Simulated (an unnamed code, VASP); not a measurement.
**Two plane-wave programs on Lu**

File POSCAR:

```
Lu
1.0
    3.2969414258      0.0000000000      0.0000000000
    0.0000000000      3.2969414258      0.0000000000
    0.0000000000      0.0000000000      3.2969414258
Lu
1
Direct
    0.0000000000      0.0000000000      0.0000000000
```

File INCAR.step1:

```
SYSTEM = Lu
  PREC = Accurate
  ENCUT = 520
  ISMEAR = -1
  SIGMA = 0.1
  LREAL = .False.
  LASPH = .True.
  NELM = 60
  NBANDS = 18
  GGA = PE
  ALGO = Normal
  EDIFF = 1E-4
  LWAVE = .True.
  LCHARG = .False.
```

File INCAR.step2:

```
SYSTEM = Lu
  PREC = Accurate
  ENCUT = 520
  EDIFF = 1E-6
  ISMEAR = -1
  SIGMA = 0.1
  LREAL = .False.
  LASPH = .True.
  NELM = 60
  ALGO = Normal
  ISIF = 2
  LWAVE = .False.
  LCHARG = .True.
  METAGGA = R2SCAN
  LMIXTAU = .True.
  LELF = .True.
  LVHAR = .True.
  NBANDS = 18
  ISTART = 1
```

KPOINTS

```
Automatic mesh
0
Gamma
  11 11 11
  0 0 0
```

Input for the unnamed code:

```yaml
crystal:
  lattice:
    - [3.2969414258, 0.0, 0.0]
    - [0.0, 3.2969414258, 0.0]
    - [0.0, 0.0, 3.2969414258]
  atoms:
    - { symbol: Lu, position: [0.0, 0.0, 0.0] }
hamiltonian:
  xc: r2scan
  pseudopotentials:
    kind: paw
    paw:
      Lu: "pseudopotentials/Lu.paw"
basis:
  ecutwfc: 500
  fft_grid_basis: typed
kpoints:
  mp_grid: { grid: [11, 11, 11], shift: [0, 0, 0] }
magnetization:
  spin_polarized: false
scf:
  occupations: { method: fermi_dirac, width: 0.1 }
  lower_state_search: "off"
output:
  stress: true
```

Alike in both runs: task single point; functional r2SCAN; k mesh 11 × 11 × 11; occupations fermi-dirac, width 0.1 eV; no spin polarisation.

```csv
,VASP,unnamed code
version,VASP 6.6.1,unnamed code
potentials or method,"VASP PAW PBE potentials, release 64 (Lu)","plane waves (500 eV) with PAW, scalar-relativistic"
plane-wave cutoff (eV),520,500
valence electrons in the cell,25,25
```

```tsv
	VASP	unnamed code	unnamed code less VASP
pressure (GPa)	-2.8	-2.8	-0.02
```

VASP's potentials were made for PBE, not for r2SCAN. With one functional, cell and mesh, what is left measures potentials, basis and numerics.

Neither program's run includes spin-orbit coupling.

Cost of the runs:

- unnamed code: 8.8 s of wall time on 1 thread of an Intel Xeon Platinum 8259CL (Skylake/Cascade Lake), started by `dft run input.yaml --threads 1 --pin off --max-ram 3584MiB --backend cpu --events-out ev --progress --plain --runs-dir out`.

Each time is that of a single run on a shared host, so it is rough. A run may also have computed things that aren't shown. The unnamed code was a development build.
